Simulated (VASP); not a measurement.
A run of VASP 6.6.1:

File INCAR:

```
SYSTEM = C
ALGO = Normal
EDIFF = 1E-6
ENCUT = 520
GGA = PE
ISIF = 2
ISMEAR = 0
LASPH = .TRUE.
LCHARG = .FALSE.
LREAL = .FALSE.
LWAVE = .FALSE.
NBANDS = 16
NELM = 60
PREC = Accurate
SIGMA = 0.1
```

Contents of KPOINTS:

```
k-points
0
G
  8 8 2
  0 0 0
```

POSCAR

```
C
1.0
    1.2178821200     -2.1472972500      0.0000000000
    1.2178821200      2.1472972500      0.0000000000
    0.0000000000      0.0000000000     12.0268275300
C
4
Direct
    0.9546092200      0.0453907800      0.7644568200
    0.0453907800      0.9546092200      0.2644568200
    0.7109705400      0.2890294600      0.7355431800
    0.2890294600      0.7109705400      0.2355431800
```

Potentials or basis: VASP PAW PBE potentials, release 64 (C).

Run with:

```bash
$ cat potpaw_PBE.64/C/POTCAR > POTCAR
$ mpirun -np 1 vasp_std > vasp.out
```

Hardware: 1 thread of AMD EPYC 7R13, with other jobs on the host.

How long does it take, and how much memory?

Wall time 59 s on 1 thread of AMD EPYC 7R13 (shared host), peak memory 0.17 GiB. Counts: scf iterations 14, k points 42.
